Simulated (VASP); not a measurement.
MnSn3:

```
CELL_PARAMETERS angstrom
4.51425 0.00000 0.00000
0.00000 4.51425 0.00000
0.00000 0.00000 4.51425
ATOMIC_POSITIONS crystal
Sn 0.00000 0.50000 0.50000
Sn 0.50000 0.00000 0.50000
Sn 0.50000 0.50000 0.00000
Mn 0.00000 0.00000 0.00000
```

```yaml
Program: VASP 6.6.1
Task: relaxation of cell and atoms
Functional: PBEsol
Potentials_or_basis: VASP PAW PBE potentials, release 64 (Sn_d, Mn_pv)
Cutoff: 600 eV
k_mesh: 10 × 10 × 10
Occupations: gaussian, width 0.1 eV
Spin: no spin polarisation
```

At the start: pressure -6.6 GPa; volume 23.00 Å³/atom.

**Question.** How do energy, volume and symmetry change on relaxing?

**Answer.** Over 3 steps the energy falls by 51.8 meV/atom and the volume is 20.71 Å³/atom (-9.9 %); space group Pm-3m (No. 221, to 0.1 Å) before and after.

The path:
```tsv
step	energy change (eV)	largest force (eV/Å)	pressure (GPa)	volume (Å³)
1	0.0000	0.0000	-6.61	91.99
2	-0.1794	0.0000	3.12	79.93
3	-0.2072	0.0000	-0.04	82.86
```

Final structure:
```cif
data_structure
_symmetry_space_group_name_H-M 'P 1'
_symmetry_Int_Tables_number 1
_cell_length_a 4.3596
_cell_length_b 4.3596
_cell_length_c 4.3596
_cell_angle_alpha 90.000
_cell_angle_beta 90.000
_cell_angle_gamma 90.000
_cell_volume 82.86
loop_
_atom_site_label
_atom_site_type_symbol
_atom_site_fract_x
_atom_site_fract_y
_atom_site_fract_z
_atom_site_occupancy
Sn1 Sn 0.00000 0.50000 0.50000 1
Sn2 Sn 0.50000 0.00000 0.50000 1
Sn3 Sn 0.50000 0.50000 0.00000 1
Mn1 Mn 0.00000 0.00000 0.00000 1
```

Caveat: the PAW data sets were made with another functional, which shifts forces and pressure a little; the run has no spin polarisation.

The PBEsol cell relaxation behind this (4 atoms in its input) took 3.4 min (wall time) on one MPI rank of Intel Xeon 6975P-C (Granite Rapids). Launch command: `mpirun -np 1 vasp_std > vasp.out`. The host was shared, so the time is rough.
